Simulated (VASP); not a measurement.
# Na (Im-3m) in VASP: notebook

The runs below take Na through single point, relaxation of cell and atoms, with r2SCAN.

All numbers are computed with VASP 6.6.1; they aren't measurements. Logs are shortened: lines on timing, memory, paths and dates and some standing lists are left out, and cuts for length are marked.

### Step 1. The cell of the first run

Symmetry: Im-3m, No. 229, cubic system. Conventional cell: a = 4.225 Å, b = 4.225 Å, c = 4.225 Å, α = 90.00°, β = 90.00°, γ = 90.00°. Within 4.8 Å of Na (site symmetry m-3m) lie 14 Na at 3.66 to 4.22 Å.

### Step 2. Single point, r2SCAN

POSCAR reads:

```
Na
1.0
    4.2248111389      0.0000000000      0.0000000000
    0.0000000000      4.2248111389      0.0000000000
    0.0000000000      0.0000000000      4.2248111389
Na
2
Direct
    0.0000000000      0.0000000000      0.0000000000
    0.5000000000      0.5000000000      0.5000000000
```

INCAR.step1 reads:

```
SYSTEM = Na
PREC = Accurate ; ENCUT = 520
ISMEAR = -1 ; SIGMA = 0.1
LREAL = .FALSE. ; LASPH = .TRUE.
NELM = 100 ; NBANDS = 14
GGA = PE ; ALGO = Normal
EDIFF = 1E-4 ; LWAVE = .TRUE.
LCHARG = .FALSE.
```

INCAR.step2 reads:

```
SYSTEM = Na
PREC = Accurate ; ENCUT = 520
EDIFF = 1E-7 ; ISMEAR = -1
SIGMA = 0.1 ; LREAL = .FALSE.
LASPH = .TRUE. ; NELM = 100
ALGO = Normal ; ISIF = 2
LWAVE = .FALSE. ; LCHARG = .TRUE.
METAGGA = R2SCAN ; LMIXTAU = .TRUE.
LELF = .TRUE. ; LVHAR = .TRUE.
NBANDS = 14 ; ISTART = 1
```

KPOINTS reads:

```
regular mesh
0
G
  6 6 6
  0 0 0
```

Potentials or basis: VASP PAW PBE potentials, release 64 (Na_pv).

Started as:

```console
cat potpaw_PBE.64/Na_pv/POTCAR > POTCAR
cp INCAR.step1 INCAR
mpirun -np 1 vasp_std > vasp.out
cp INCAR.step2 INCAR
mpirun -np 1 vasp_std > vasp.out
```

OUTCAR:

```text
SYSTEM = Na
   PREC = Accurate
   ENCUT = 520
   EDIFF = 1E-7
   ISMEAR = -1
   LREAL = .FALSE.
   LASPH = .TRUE.
   NELM = 100
   ISIF = 2
   METAGGA = R2SCAN
   ISTART = 1

 ion  position               nearest neighbor table
   1  0.000  0.000  0.000-
   2  0.500  0.500  0.500-

  LATTYP: Found a simple cubic cell.
 ALAT       =     4.2248111389

  Lattice vectors:

 A1 = (   4.2248111389,   0.0000000000,   0.0000000000)
 A2 = (   0.0000000000,   4.2248111389,   0.0000000000)
 A3 = (   0.0000000000,   0.0000000000,   4.2248111389)

Analysis of symmetry for initial positions (statically):
=====================================================================
 Subroutine PRICEL returns following result:

  LATTYP: Found a body centered cubic cell.
 ALAT       =     4.2248111389

  Lattice vectors:

 A1 = (   2.1124055694,   2.1124055694,  -2.1124055694)
 A2 = (  -2.1124055694,   2.1124055694,   2.1124055694)
 A3 = (   2.1124055694,  -2.1124055694,   2.1124055694)

   2 primitive cells build up your supercell.

 Routine SETGRP: Setting up the symmetry group for a
 simple cubic supercell.

 Subroutine GETGRP returns: Found 48 space group operations
 (whereof 48 operations were pure point group operations)
 out of a pool of 48 trial point group operations.

The static configuration has the point symmetry O_h .

Analysis of symmetry for dynamics (positions and initial velocities):
=====================================================================
 Subroutine PRICEL returns following result:

  LATTYP: Found a body centered cubic cell.
 ALAT       =     4.2248111389

  Lattice vectors:

 A1 = (   2.1124055694,   2.1124055694,  -2.1124055694)
 A2 = (  -2.1124055694,   2.1124055694,   2.1124055694)
 A3 = (   2.1124055694,  -2.1124055694,   2.1124055694)

   2 primitive cells build up your supercell.

 Routine SETGRP: Setting up the symmetry group for a
 simple cubic supercell.

 Subroutine GETGRP returns: Found 48 space group operations
 (whereof 48 operations were pure point group operations)
 out of a pool of 48 trial point group operations.

The dynamic configuration has the point symmetry O_h .

 Subroutine INISYM returns: Found 48 space group operations
 (whereof 48 operations are pure point group operations),
 and found     2 'primitive' translations

----------------------------------------------------------------------------------------

                                     Primitive cell

  volume of cell :      37.7044

  direct lattice vectors                    reciprocal lattice vectors
     2.112405569  2.112405569 -2.112405569     0.236696971  0.236696971  0.000000000
    -2.112405569  2.112405569  2.112405569     0.000000000  0.236696971  0.236696971
     2.112405569 -2.112405569  2.112405569     0.236696971  0.000000000  0.236696971

  length of vectors
     3.658793772  3.658793772  3.658793772     0.334740067  0.334740067  0.334740067

  position of ions in fractional coordinates (direct lattice)
     0.000000000  0.000000000  0.000000000

  ion indices of the primitive-cell ions
   primitive index   ion index
                 1           1

----------------------------------------------------------------------------------------

 KPOINTS: regular mesh

Automatic generation of k-mesh.
 Grid dimensions read from file:
 generate k-points for:    6    6    6

 Generating k-lattice:

  Cartesian coordinates                     Fractional coordinates (reciprocal lattice)
     0.039449495  0.000000000  0.000000000     0.166666667  0.000000000  0.000000000
     0.000000000  0.039449495  0.000000000     0.000000000  0.166666667  0.000000000
     0.000000000  0.000000000  0.039449495     0.000000000  0.000000000  0.166666667

  Length of vectors
     0.039449495  0.039449495  0.039449495

  Shift w.r.t. Gamma in fractional coordinates (k-lattice)
     0.000000000  0.000000000  0.000000000

 Subroutine IBZKPT returns following result:
 ===========================================

 Found     20 irreducible k-points:

 Following reciprocal coordinates:
            Coordinates               Weight
  0.000000  0.000000  0.000000      1.000000
  0.166667  0.000000  0.000000      6.000000
  0.333333  0.000000  0.000000      6.000000
  0.500000  0.000000  0.000000      3.000000
  0.166667  0.166667  0.000000     12.000000
  0.333333  0.166667  0.000000     24.000000
[... 12 lines left out ...]
  0.500000  0.500000  0.333333      6.000000
  0.500000  0.500000  0.500000      1.000000
   k-points           NKPTS =     20   k-points in BZ     NKDIM =     20   number of bands    NBANDS=     14
   number of dos      NEDOS =    301   number of ions     NIONS =      2
   total plane-waves  NPLWV =  32768
   dimension x,y,z NGX =    32 NGY =   32 NGZ =   32
   dimension x,y,z NGXF=    64 NGYF=   64 NGZF=   64
   ions per type =               2
   NGX,Y,Z   is equivalent  to a cutoff of  12.59, 12.59, 12.59 a.u.
   NGXF,Y,Z  is equivalent  to a cutoff of  25.18, 25.18, 25.18 a.u.
 SYSTEM =  Na
   PREC   = accura    normal or accurate (medium, high low for compatibility)
   ISTART =      1    job   : 0-new  1-cont  2-samecut
   ICHARG =      0    charge: 1-file 2-atom 10-const
   ISPIN  =      1    spin polarized calculation?
   LNONCOLLINEAR =      F non collinear calculations
   LSORBIT =      F    spin-orbit coupling
   LASPH  =      T    aspherical Exc in radial PAW
   ENCUT  =  520.0 eV  38.22 Ry    6.18 a.u.   7.86  7.86  7.86*2*pi/ulx,y,z
   NELM   =    100;   NELMIN=  2; NELMDL=  0     # of ELM steps
   EDIFF  = 0.1E-06   stopping-criterion for ELM
   LREAL  =      F    real-space projection
   EDIFFG = 0.1E-05   stopping-criterion for IOM
   NSW    =      0    number of steps for IOM
   IBRION =     -1    ionic relax: 0-MD 1-quasi-New 2-CG
   NFREE  =      0    steps in history (QN), initial steepest desc. (CG)
   ISIF   =      2    stress and relaxation
   ISYM   =      2    0-nonsym 1-usesym 2-fastsym
   POTIM  = 0.5000    time-step for ionic-motion
   TEBEG  =    0.0;   TEEND  =   0.0 temperature during run
   PSTRESS=    0.0 pullay stress
   NELECT =      14.0000    total number of electrons
   NUPDOWN=      -1.0000    fix difference up-down
   EMIN   =  10.00;   EMAX   =-10.00  energy-range for DOS
   EFERMI =   0.00;   METHOD = LEGACY
   ISMEAR =    -1;   SIGMA  =   0.10  broadening in eV -4-tet -1-fermi 0-gaus
   EFERMI_NEDOS =   21; number of points for ismear=-14 and -15
   IALGO  =     38    algorithm
   IMIX   =      4    mixing-type and parameters
     AMIX     =   0.40;   BMIX     =  1.00
     AMIX_MAG =   1.60;   BMIX_MAG =  1.00
  volume/ion in A,a.u.               =      37.70       254.44
  Fermi-wavevector in a.u.,A,eV,Ry     =   0.933921  1.764855 11.867120  0.872209
  Thomas-Fermi vector in A             =   2.060673
   LORBIT       =      0    0 simple, 1 ext, 2 COOP (PROOUT), +10 PAW based schemes
   METAGGA = R2SCAN    functional components
   LHFCALC =     F    Hartree Fock is set to
   AEXX    =    0.0000 exact exchange contribution
   IVDW    =     0    specifies the selected vdW correction
   LEPSILON=     F    determine dielectric tensor
   LRPA    =     F    only Hartree local field effects (RPA)
 non-spin polarized calculation
  energy-cutoff  :      520.00
  volume of cell :       75.41
 maximum number of plane-waves:      2054
 NGX is ok and might be reduce to    32

 number of electron      14.0000000 magnetization

 Free energy of the ion-electron system (eV)
  ---------------------------------------------------
  ext. energy  EPLUGINS =         0.00000000
  ---------------------------------------------------
  free energy    TOTEN  =        -7.12372931 eV

  energy without entropy =       -7.08464609  energy(sigma->0) =       -7.10418770

 E-fermi :   0.2778     XC(G=0):  -6.8695

 val. band max:        0.1008601864   @ k =   0.5000   0.3333   0.0000
 cond. band min:       0.3414914840   @ k =   0.5000   0.3333   0.1667
 fundamental gap:      0.2406312976
 Fermi energy:         0.2778057046

 k-point     1 :       0.0000    0.0000    0.0000
  band No.  band energies     occupation
      1     -25.7505      2.00000
      2     -25.7505      2.00000
      3     -25.7505      2.00000
      4     -25.7260      2.00000
      5     -25.7260      2.00000
      6     -25.7260      2.00000
      7      -3.1514      2.00000
      8       4.9740      0.00000
      9       4.9740      0.00000
     10       5.5425      0.00000
     11       5.5425      0.00000
     12       5.5425      0.00000
     13       9.0747      0.00000
     14      12.6112      0.00000

 k-point     2 :       0.1667    0.0000    0.0000
  band No.  band energies     occupation
      1     -25.7502      2.00000
      2     -25.7487      2.00000
      3     -25.7487      2.00000
      4     -25.7290      2.00000
      5     -25.7275      2.00000
      6     -25.7275      2.00000
      7      -2.8933      2.00000
      8       2.9257      0.00000
      9       5.2282      0.00000
     10       5.7577      0.00000
     11       5.7577      0.00000
     12       7.1803      0.00000
     13      10.1575      0.00000
     14      10.9510      0.00000

 k-point     3 :       0.3333    0.0000    0.0000
  band No.  band energies     occupation
      1     -25.7483      2.00000
      2     -25.7440      2.00000
      3     -25.7440      2.00000
      4     -25.7361      2.00000
      5     -25.7318      2.00000
      6     -25.7318      2.00000
      7      -2.1265      2.00000
      8       0.8338      0.00767
      9       5.9906      0.00000
     10       6.4058      0.00000
     11       6.4058      0.00000
     12       8.4433      0.00000
     13       9.0183      0.00000
     14       9.0183      0.00000
[... 256 lines left out ...]
 k-point    19 :       0.5000    0.5000    0.3333
  band No.  band energies     occupation
      1     -25.7511      2.00000
      2     -25.7511      2.00000
      3     -25.7412      2.00000
      4     -25.7412      2.00000
      5     -25.7341      2.00000
      6     -25.7341      2.00000
      7       1.9504      0.00000
      8       1.9504      0.00000
      9       2.5818      0.00000
     10       2.5818      0.00000
     11       4.7564      0.00000
     12       4.7564      0.00000
     13       6.3557      0.00000
     14       6.3557      0.00000

 k-point    20 :       0.5000    0.5000    0.5000
  band No.  band energies     occupation
      1     -25.7425      2.00000
      2     -25.7425      2.00000
      3     -25.7425      2.00000
      4     -25.7425      2.00000
      5     -25.7425      2.00000
      6     -25.7425      2.00000
      7       3.1170      0.00000
      8       3.1170      0.00000
      9       3.1170      0.00000
     10       3.1170      0.00000
     11       3.1170      0.00000
     12       3.1170      0.00000
     13       5.3717      0.00000
     14       5.3717      0.00000

------------------------ aborting loop because EDIFF is reached ----------------------------------------

  FORCE on cell =-STRESS in cart. coord.  units (eV):
  Direction    XX          YY          ZZ          XY          YZ          ZX
  --------------------------------------------------------------------------------------
  -------------------------------------------------------------------------------------
  Total       -0.0296638     -0.0296638     -0.0296638      0.0000000      0.0000000     -0.0000000
  in kB       -0.6302540     -0.6302540     -0.6302540      0.0000000      0.0000000     -0.0000000
  external PRESSURE =      -0.6302540 kB  Pullay stress =       0.0000000 kB

 VOLUME and BASIS-vectors are now :
 -----------------------------------------------------------------------------
  energy-cutoff  :      520.00
  volume of cell :       75.41
      direct lattice vectors                 reciprocal lattice vectors
     4.224811139  0.000000000  0.000000000     0.236696971  0.000000000  0.000000000
     0.000000000  4.224811139  0.000000000     0.000000000  0.236696971  0.000000000
     0.000000000  0.000000000  4.224811139     0.000000000  0.000000000  0.236696971

 POSITION                                       TOTAL-FORCE (eV/Angst)
 -----------------------------------------------------------------------------------
      0.00000      0.00000      0.00000        -0.000000     -0.000000      0.000000
      2.11241      2.11241      2.11241         0.000000      0.000000     -0.000000
 -----------------------------------------------------------------------------------
    total drift:                                0.000000      0.000000     -0.000000

  FREE ENERGIE OF THE ION-ELECTRON SYSTEM (eV)
  ---------------------------------------------------
  free  energy   TOTEN  =        -7.1237293091 eV

  energy  without entropy=       -7.0846460888  energy(sigma->0) =       -7.10418770
```

It took 36 s on 1 thread of Intel Xeon Platinum 8488C (Sapphire Rapids), shared host; peak memory 0.18 GiB.

Results:

| Item | Value |
| --- | --- |
| Free energy | -7.1237 eV |
| Pressure | -0.1 GPa |
| Band gap on the k mesh | zero (bands 7 and 8 overlap by 3.99 eV) |

Caveat: the PAW data sets were made with another functional, which shifts forces and pressure a little.

(Part 1 of 2 ends here.)

The gap in the log of VASP goes by the Fermi energy; the results here count the filled bands.